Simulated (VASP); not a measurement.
A run of VASP 6.6.1 is set up as follows.

INCAR

```
PREC = Accurate ; ENCUT = 600
EDIFF = 1E-7 ; ISMEAR = 0
SIGMA = 0.02 ; LREAL = False
LASPH = True ; NELM = 100
ALGO = Normal ; ISIF = 3
LWAVE = False ; LCHARG = False
GGA = PE ; IBRION = 2
NSW = 100 ; EDIFFG = -0.01
```

Contents of KPOINTS:

```
regular mesh
0
Gamma
  8 8 8
```

File POSCAR:

```
As
1.0
   -2.8897076105      2.8897076105      2.8897076105
    2.8897076105     -2.8897076105      2.8897076105
    2.8897076105      2.8897076105     -2.8897076105
As
4
Direct
    0.0698485237      0.0698485237      0.0698485237
    0.5000000000      0.0000000000      0.4301514763
    0.0000000000      0.4301514763      0.5000000000
    0.4301514763      0.5000000000      0.0000000000
```

Potentials or basis: VASP PAW PBE potentials, release 64 (As).

Launch:

```sh
$ cat potpaw_PBE.64/As/POTCAR > POTCAR
$ mpirun -np 1 vasp_std > vasp.out
```

Q: Estimate the relaxed volume.

A: 24.50 Å³/atom.

Q: Predict the relaxed cell.

A: a = 5.030 Å, b = 5.030 Å, c = 5.030 Å, α = 109.47°, β = 109.47°, γ = 109.47°.

Q: Predict the space group after relaxing (to 0.1 Å).

A: I2_13 (No. 199).

Q: Estimate the band gap on the k mesh.

A: 0.78 eV (least direct gap 1.36 eV).

Final structure:
```xyz
4
Lattice="-2.9042 2.9042 2.9042 2.9042 -2.9042 2.9042 2.9042 2.9042 -2.9042" Properties=species:S:1:pos:R:3 pbc="T T T"
As    0.2085    0.2085    0.2085
As   -0.2085    2.6957    0.2085
As    2.6957    0.2085   -0.2085
As    0.2085   -0.2085    2.6957
```

A k mesh can miss the band edges.

Run time: the PBE cell relaxation behind this (4 atoms in its input) took 2 min (wall time) on one MPI rank of AMD EPYC 9R45 (Zen 5). The host was shared with other jobs, which can slow a run.
